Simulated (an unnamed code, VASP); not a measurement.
NbP: VASP beside the unnamed code

Contents of INCAR:

```
SYSTEM = NbP
  ALGO = Fast
  EDIFF = 1E-6
  ENCUT = 520
  GGA = PE
  ISIF = 2
  ISMEAR = 0
  LASPH = .TRUE.
  LCHARG = .FALSE.
  LREAL = .FALSE.
  LWAVE = .FALSE.
  NBANDS = 46
  NELM = 80
  PREC = Accurate
  SIGMA = 0.15
```

KPOINTS

```
k-points
0
G
  8 8 8
  0 0 0
```

POSCAR

```
NbP
1.0
   -3.3470468449      3.3470468449      0.0000000000
    3.3470468449      3.3470468449      0.0000000000
    1.6735234225     -1.6735234225     -5.7139822311
Nb P
4 4
Direct
    0.7507990222      0.5086222607      0.4993110709
    0.2491316122     -0.0086222607      0.5005501979
    0.2525866044      0.2760532628      1.0034222572
    0.7473440300      0.7239467372      0.9964390116
    0.6647284130     -0.0232096516      0.3318830473
    0.1700838026      0.5232096516      0.3377413839
    0.6699513217      0.2709270708      0.8616438587
    0.1648608939      0.7290729292      0.8079805725
```

Input for the unnamed code:

```yaml
crystal:
  lattice:
    - [-3.3470468449, 3.3470468449, 0.0]
    - [3.3470468449, 3.3470468449, 0.0]
    - [1.6735234225, -1.6735234225, -5.7139822311]
  atoms:
    - { symbol: Nb, position: [0.7507990222, 0.5086222607, 0.4993110709] }
    - { symbol: Nb, position: [0.2491316122, -0.0086222607, 0.5005501979] }
    - { symbol: Nb, position: [0.2525866044, 0.2760532628, 1.0034222572] }
    - { symbol: Nb, position: [0.74734403, 0.7239467372, 0.9964390116] }
    - { symbol: P, position: [0.664728413, -0.0232096516, 0.3318830473] }
    - { symbol: P, position: [0.1700838026, 0.5232096516, 0.3377413839] }
    - { symbol: P, position: [0.6699513217, 0.2709270708, 0.8616438587] }
    - { symbol: P, position: [0.1648608939, 0.7290729292, 0.8079805725] }
basis:
  ecutwfc: 420
kpoints:
  mp_grid: { grid: [8, 8, 8] }
hamiltonian:
  xc: pbe
scf:
  occupations: { method: gaussian, width: 0.15 }
output:
  forces: true
  stress: true
  eigenvalues: true
```

Alike in both runs: task single point; functional PBE; k mesh 8 × 8 × 8; occupations gaussian, width 0.15 eV; no spin polarisation.

|  | VASP | unnamed code |
| --- | --- | --- |
| version | VASP 6.6.1 | unnamed code |
| potentials or method | VASP PAW PBE potentials, release 64 (Nb_sv, P) | scalar-relativistic, plane waves, PAW |
| plane-wave cutoff (eV) | 520 | 420 |
| valence electrons in the cell | 72 | 72 |

```tsv
	VASP	unnamed code	unnamed code less VASP
gap on the k mesh at the Fermi level (eV)	none	none	-
pressure (GPa)	3.9	4.3	+0.44
traceless stress, the component that is largest in VASP (GPa)	3.02	3.02	+0.001
rms of the force components (eV/Å)	1.528	1.535	+0.0075
```

Atom by atom the forces differ by 0.008 eV/Å (rms over components). A gap of «none» marks a metal or a gap that the smearing closes. With one functional, cell and mesh, what is left measures potentials, basis and numerics.

Time and hardware:

|  | VASP | unnamed code |
| --- | --- | --- |
| wall time | not given | 52 s |
| run on | 1 core | 2 threads |
| processor | virtual AMD Turin | Intel Xeon Platinum 8488C (Sapphire Rapids) |
| launch command | `mpirun -np 1 vasp_std > vasp.out` | `dft run input.yaml --threads 2 --pin off --max-ram 5120MiB --backend cpu --events-out ev --progress --plain --runs-dir out` |

Each run was timed once on a host shared with other jobs, which can slow it. A run may also have computed things that aren't shown. The unnamed code was a development build.
